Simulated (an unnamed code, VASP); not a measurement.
**Two plane-wave programs on Li2O**

```xyz
3
Lattice="0.0000 2.3515 2.3515 2.3515 0.0000 2.3515 2.3515 2.3515 0.0000" Properties=species:S:1:pos:R:3 pbc="T T T"
Li    1.1758    1.1758    1.1758
Li    3.5273    3.5273    3.5273
O     0.0000    0.0000    0.0000
```

Change from the starting cell: mode 4 frozen in at +0.000 Å, equal normal strain along x, y and z +0.0167.

Alike in both runs: task single point; functional PBE; k mesh 8 × 8 × 8; occupations gaussian, width 0.05 eV; no spin polarisation.

```csv
,VASP,unnamed code
version,VASP 6.6.1,unnamed code
potentials or method,"VASP PAW PBE potentials, release 64 (Li_sv, O), cutoff 750 eV","scalar-relativistic, plane waves, PAW"
valence electrons in the cell,12,12
```

|  | VASP | unnamed code | unnamed code less VASP |
| --- | --- | --- | --- |
| gap on the k mesh at the Fermi level (eV) | 4.87 | 4.88 | +0.008 |
| least direct gap on the mesh (eV) | 4.88 | 4.88 | -0.001 |
| pressure (GPa) | -3.9 | -3.6 | +0.36 |

Cost of the runs:

- unnamed code: 0.75 s of wall time on 1 thread of an Arm Neoverse V2, started by `dft run input.yaml --threads 1 --pin off --max-ram 2048MiB --backend cpu --events-out ev --progress --plain --runs-dir out`.

Each run was timed once on a shared host, so it is rough. A run may also have computed things that aren't shown. The unnamed code was a development build.
